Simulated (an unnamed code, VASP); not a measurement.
# Two plane-wave programs on GaN

```
Ga N
1.0
     0.00000    2.43471    2.43471
     2.43471    0.00000    2.43471
     2.43471    2.43471    0.00000
Ga N
1 1
Direct
  0.00000 0.00000 0.00000
  0.25000 0.25000 0.25000
```

Alike in both runs: task relaxation of cell and atoms; functional PBEsol; k mesh 8 × 8 × 8; occupations gaussian, width 0.1 eV; no spin polarisation.

|  | VASP | unnamed code |
| --- | --- | --- |
| version | VASP 6.6.1 | unnamed code |
| potentials or method | VASP PAW PBE potentials, release 64 (Ga_d, N), cutoff 600 eV | scalar-relativistic, plane waves, PAW |
| valence electrons in the cell | 18 | 18 |

VASP gave:

| Item | Value |
| --- | --- |
| gap on the k mesh at the Fermi level, each at its own relaxed structure (eV) | 1.72 |
| relaxed volume (Å³/atom) | 11.38 |
| relaxed cell length with the largest relative difference (Å) | 3.181 |

Question: Estimate the unnamed code's values.

Answer: gap on the k mesh at the Fermi level, each at its own relaxed structure (eV): 1.69; relaxed volume (Å³/atom): 11.40; relaxed cell length with the largest relative difference (Å): 3.183.

VASP's potentials were made for PBE, not for PBEsol.

Noted on VASP's run: the volume moved by over 15 %.

Time and hardware:

- unnamed code: 9.2 s of wall time on 1 thread of an Intel Xeon Platinum 8488C (Sapphire Rapids), started by `dft run input.yaml --threads 1 --pin off --max-ram 2560MiB --backend cpu --events-out ev --progress --plain --runs-dir out`.

Each run was timed once on a host shared with other jobs, which can slow it. The unnamed code's time covers its whole relaxation, of 6 steps. The unnamed code was a development build.
